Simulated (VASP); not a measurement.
# NiO (Fm-3m) in VASP: single point with r2SCAN

Aim: the single point of NiO with r2SCAN.

Everything below comes from runs of VASP 6.6.1. Logs are shortened: lines on timing, memory, paths and dates and some standing lists are left out, and cuts for length are marked.

### 1 The cell of the first run

It takes space group Fm-3m (No. 225, cubic). Conventional cell: a = 4.178 Å, b = 4.178 Å, c = 4.178 Å, α = 90.00°, β = 90.00°, γ = 90.00°. Ni (site symmetry m-3m) has 6 O at 2.09 Å within 2.8 Å. Within 2.8 Å of O (site symmetry m-3m) lie 6 Ni at 2.09 Å.

### 2 Single point, r2SCAN

File POSCAR:

```
NiO
1.0
    0.0000000000      2.0891700000      2.0891700000
    2.0891700000      0.0000000000      2.0891700000
    2.0891700000      2.0891700000      0.0000000000
Ni O
1 1
Direct
    0.0000000000      0.0000000000      0.0000000000
    0.5000000000      0.5000000000      0.5000000000
```

File INCAR.step1:

```
SYSTEM = NiO
PREC = Accurate ; ENCUT = 660
ISMEAR = -1 ; SIGMA = 0.1
LREAL = .FALSE. ; LASPH = .TRUE.
NELM = 120 ; NBANDS = 15
GGA = PE ; ALGO = Normal
EDIFF = 1E-5 ; LWAVE = .TRUE.
LCHARG = .FALSE. ; GGA_COMPAT = .FALSE.
```

File INCAR.step2:

```
SYSTEM = NiO
PREC = Accurate ; ENCUT = 660
EDIFF = 1E-6 ; ISMEAR = -1
SIGMA = 0.1 ; LREAL = .FALSE.
LASPH = .TRUE. ; NELM = 120
ALGO = Normal ; ISIF = 2
LWAVE = .FALSE. ; LCHARG = .FALSE.
METAGGA = R2SCAN ; LMIXTAU = .TRUE.
NBANDS = 15 ; ISTART = 1
GGA_COMPAT = .FALSE.
```

File KPOINTS:

```
Automatic mesh
0
G
  2 2 2
  0 0 0
```

Potentials or basis: VASP PAW PBE potentials, release 64 (Ni, O).

Run with:

```
> cat potpaw_PBE.64/Ni/POTCAR potpaw_PBE.64/O/POTCAR > POTCAR
> cp INCAR.step1 INCAR
> mpirun -np 1 vasp_std > vasp.out
> cp INCAR.step2 INCAR
> mpirun -np 1 vasp_std > vasp.out
```

OUTCAR:

```text
SYSTEM = NiO
   PREC = Accurate
   ENCUT = 660
   EDIFF = 1E-6
   ISMEAR = -1
   LREAL = .FALSE.
   LASPH = .TRUE.
   NELM = 120
   ISIF = 2
   METAGGA = R2SCAN
   ISTART = 1

 ion  position               nearest neighbor table
   1  0.000  0.000  0.000-   2 2.09   2 2.09   2 2.09   2 2.09   2 2.09   2 2.09
   2  0.500  0.500  0.500-   1 2.09   1 2.09   1 2.09   1 2.09   1 2.09   1 2.09

  LATTYP: Found a face centered cubic cell.
 ALAT       =     4.1783400000

  Lattice vectors:

 A1 = (   0.0000000000,   2.0891700000,   2.0891700000)
 A2 = (   2.0891700000,   0.0000000000,   2.0891700000)
 A3 = (   2.0891700000,   2.0891700000,   0.0000000000)

Analysis of symmetry for initial positions (statically):
=====================================================================
 Subroutine PRICEL returns:
 Original cell was already a primitive cell.

 Routine SETGRP: Setting up the symmetry group for a
 face centered cubic supercell.

 Subroutine GETGRP returns: Found 48 space group operations
 (whereof 48 operations were pure point group operations)
 out of a pool of 48 trial point group operations.

The static configuration has the point symmetry O_h .

Analysis of symmetry for dynamics (positions and initial velocities):
=====================================================================
 Subroutine PRICEL returns:
 Original cell was already a primitive cell.

 Routine SETGRP: Setting up the symmetry group for a
 face centered cubic supercell.

 Subroutine GETGRP returns: Found 48 space group operations
 (whereof 48 operations were pure point group operations)
 out of a pool of 48 trial point group operations.

The dynamic configuration has the point symmetry O_h .

 Subroutine INISYM returns: Found 48 space group operations
 (whereof 48 operations are pure point group operations),
 and found     1 'primitive' translations

----------------------------------------------------------------------------------------

                                     Primitive cell

  volume of cell :      18.2369

  direct lattice vectors                    reciprocal lattice vectors
     0.000000000  2.089170000  2.089170000    -0.239329494  0.239329494  0.239329494
     2.089170000  0.000000000  2.089170000     0.239329494 -0.239329494  0.239329494
     2.089170000  2.089170000  0.000000000     0.239329494  0.239329494 -0.239329494

  length of vectors
     2.954532548  2.954532548  2.954532548     0.414530844  0.414530844  0.414530844

  position of ions in fractional coordinates (direct lattice)
     0.000000000  0.000000000  0.000000000
     0.500000000  0.500000000  0.500000000

  ion indices of the primitive-cell ions
   primitive index   ion index
                 1           1
                 2           2

----------------------------------------------------------------------------------------

 KPOINTS: Automatic mesh

Automatic generation of k-mesh.
 Grid dimensions read from file:
 generate k-points for:    2    2    2

 Generating k-lattice:

  Cartesian coordinates                     Fractional coordinates (reciprocal lattice)
    -0.119664747  0.119664747  0.119664747     0.500000000  0.000000000  0.000000000
     0.119664747 -0.119664747  0.119664747     0.000000000  0.500000000  0.000000000
     0.119664747  0.119664747 -0.119664747     0.000000000  0.000000000  0.500000000

  Length of vectors
     0.207265422  0.207265422  0.207265422

  Shift w.r.t. Gamma in fractional coordinates (k-lattice)
     0.000000000  0.000000000  0.000000000

 Subroutine IBZKPT returns following result:
 ===========================================

 Found      3 irreducible k-points:

 Following reciprocal coordinates:
            Coordinates               Weight
  0.000000  0.000000  0.000000      1.000000
  0.500000  0.000000  0.000000      4.000000
  0.500000  0.500000  0.000000      3.000000
   k-points           NKPTS =      3   k-points in BZ     NKDIM =      3   number of bands    NBANDS=     15
   number of dos      NEDOS =    301   number of ions     NIONS =      2
   total plane-waves  NPLWV =  21952
   dimension x,y,z NGX =    28 NGY =   28 NGZ =   28
   dimension x,y,z NGXF=    56 NGYF=   56 NGZF=   56
   ions per type =               1   1
   NGX,Y,Z   is equivalent  to a cutoff of  15.76, 15.76, 15.76 a.u.
   NGXF,Y,Z  is equivalent  to a cutoff of  31.51, 31.51, 31.51 a.u.
 SYSTEM =  NiO
   PREC   = accura    normal or accurate (medium, high low for compatibility)
   ISTART =      1    job   : 0-new  1-cont  2-samecut
   ICHARG =      0    charge: 1-file 2-atom 10-const
   ISPIN  =      1    spin polarized calculation?
   LNONCOLLINEAR =      F non collinear calculations
   LSORBIT =      F    spin-orbit coupling
   LASPH  =      T    aspherical Exc in radial PAW
   ENCUT  =  660.0 eV  48.51 Ry    6.96 a.u.   6.19  6.19  6.19*2*pi/ulx,y,z
   NELM   =    120;   NELMIN=  2; NELMDL=  0     # of ELM steps
   EDIFF  = 0.1E-05   stopping-criterion for ELM
   LREAL  =      F    real-space projection
   EDIFFG = 0.1E-04   stopping-criterion for IOM
   NSW    =      0    number of steps for IOM
   IBRION =     -1    ionic relax: 0-MD 1-quasi-New 2-CG
   NFREE  =      0    steps in history (QN), initial steepest desc. (CG)
   ISIF   =      2    stress and relaxation
   ISYM   =      2    0-nonsym 1-usesym 2-fastsym
   POTIM  = 0.5000    time-step for ionic-motion
   TEBEG  =    0.0;   TEEND  =   0.0 temperature during run
   PSTRESS=    0.0 pullay stress
   NELECT =      16.0000    total number of electrons
   NUPDOWN=      -1.0000    fix difference up-down
   EMIN   =  10.00;   EMAX   =-10.00  energy-range for DOS
   EFERMI =   0.00;   METHOD = LEGACY
   ISMEAR =    -1;   SIGMA  =   0.10  broadening in eV -4-tet -1-fermi 0-gaus
   EFERMI_NEDOS =   21; number of points for ismear=-14 and -15
   IALGO  =     38    algorithm
   IMIX   =      4    mixing-type and parameters
     AMIX     =   0.40;   BMIX     =  1.00
     AMIX_MAG =   1.60;   BMIX_MAG =  1.00
  volume/ion in A,a.u.               =       9.12        61.53
  Fermi-wavevector in a.u.,A,eV,Ry     =   1.567224  2.961624 33.418504  2.456191
  Thomas-Fermi vector in A             =   2.669435
   LORBIT       =      0    0 simple, 1 ext, 2 COOP (PROOUT), +10 PAW based schemes
   METAGGA = R2SCAN    functional components
   LHFCALC =     F    Hartree Fock is set to
   AEXX    =    0.0000 exact exchange contribution
   IVDW    =     0    specifies the selected vdW correction
   LEPSILON=     F    determine dielectric tensor
   LRPA    =     F    only Hartree local field effects (RPA)
 non-spin polarized calculation
  energy-cutoff  :      660.00
  volume of cell :       18.24
 maximum number of plane-waves:       725
 NGX is ok and might be reduce to    28
   NGX = 13   NGY = 13   NGZ = 13

 number of electron      15.9999997 magnetization

 Free energy of the ion-electron system (eV)
  ---------------------------------------------------
  ext. energy  EPLUGINS =         0.00000000
  ---------------------------------------------------
  free energy    TOTEN  =       -19.63399997 eV

  energy without entropy =      -19.63371422  energy(sigma->0) =      -19.63385710

 E-fermi :   8.4023     XC(G=0): -13.3507

 val. band max:        7.5412104342   @ k =   0.5000   0.5000   0.0000
 cond. band min:       9.3586620052   @ k =   0.5000   0.0000   0.0000
 fundamental gap:      1.8174515710
 Fermi energy:         8.4023175116

 k-point     1 :       0.0000    0.0000    0.0000
  band No.  band energies     occupation
      1     -13.9023      2.00000
      2       4.3497      2.00000
      3       4.3497      2.00000
      4       4.3497      2.00000
      5       5.9132      2.00000
      6       5.9132      2.00000
      7       5.9133      2.00000
      8       6.6190      2.00000
      9       6.6191      2.00000
     10       9.8427      0.00000
     11      26.2982      0.00000
     12      27.5114      0.00000
     13      27.5114      0.00000
     14      27.5114      0.00000
     15      31.4199      0.00000

 k-point     2 :       0.5000    0.0000    0.0000
  band No.  band energies     occupation
      1     -12.6144      2.00000
      2      -0.6627      2.00000
      3       2.1445      2.00000
      4       2.1445      2.00000
      5       6.7530      2.00000
      6       6.7530      2.00000
      7       7.0936      2.00000
      8       9.3587      0.00014
      9       9.3587      0.00014
     10      13.9624      0.00000
     11      18.5657      0.00000
     12      22.6875      0.00000
     13      22.6875      0.00000
     14      30.1149      0.00000
     15      34.7605      0.00000

 k-point     3 :       0.5000    0.5000    0.0000
  band No.  band energies     occupation
      1     -12.5497      2.00000
      2       0.5232      2.00000
      3       3.0680      2.00000
      4       3.0680      2.00000
      5       4.9649      2.00000
      6       6.9889      2.00000
      7       6.9889      2.00000
      8       7.0210      2.00000
      9       7.5412      1.99964
     10      14.7715      0.00000
     11      19.0817      0.00000
     12      20.7305      0.00000
     13      25.4741      0.00000
     14      25.4741      0.00000
     15      37.5689      0.00000

------------------------ aborting loop because EDIFF is reached ----------------------------------------

  FORCE on cell =-STRESS in cart. coord.  units (eV):
  Direction    XX          YY          ZZ          XY          YZ          ZX
  --------------------------------------------------------------------------------------
  -------------------------------------------------------------------------------------
  Total       -1.9660392     -1.9660392     -1.9660392     -0.0000000     -0.0000000      0.0000000
  in kB     -172.7234990   -172.7234990   -172.7234990     -0.0000000     -0.0000000      0.0000000
  external PRESSURE =    -172.7234990 kB  Pullay stress =       0.0000000 kB

 VOLUME and BASIS-vectors are now :
 -----------------------------------------------------------------------------
  energy-cutoff  :      660.00
  volume of cell :       18.24
      direct lattice vectors                 reciprocal lattice vectors
     0.000000000  2.089170000  2.089170000    -0.239329494  0.239329494  0.239329494
     2.089170000  0.000000000  2.089170000     0.239329494 -0.239329494  0.239329494
     2.089170000  2.089170000  0.000000000     0.239329494  0.239329494 -0.239329494

 POSITION                                       TOTAL-FORCE (eV/Angst)
 -----------------------------------------------------------------------------------
      0.00000      0.00000      0.00000        -0.000000      0.000000     -0.000000
      2.08917      2.08917      2.08917         0.000000     -0.000000      0.000000
 -----------------------------------------------------------------------------------
    total drift:                                0.000000      0.000000      0.000000

  FREE ENERGIE OF THE ION-ELECTRON SYSTEM (eV)
  ---------------------------------------------------
  free  energy   TOTEN  =       -19.6339999735 eV

  energy  without entropy=      -19.6337142213  energy(sigma->0) =      -19.63385710
```

Run time: 17 s. Hardware: 1 thread of Intel Xeon Platinum 8259CL at 2.50GHz (Skylake/Cascade Lake), shared host; peak memory 0.16 GiB.

What came out:

| Property | Result |
| --- | --- |
| Free energy | -19.6340 eV |
| Pressure | -17.3 GPa |
| Band gap on the k mesh | zero (bands 8 and 9 overlap by 2.74 eV) |

Caveat: the k points lie up to 1.30 Å⁻¹ apart, too coarse for converged energies and pressures of a metal; the PAW data sets were made with another functional, which shifts forces and pressure a little; the run has no spin polarisation; semilocal functionals often make such compounds metallic where correlation or magnetic order opens a gap, which also shifts bond lengths.
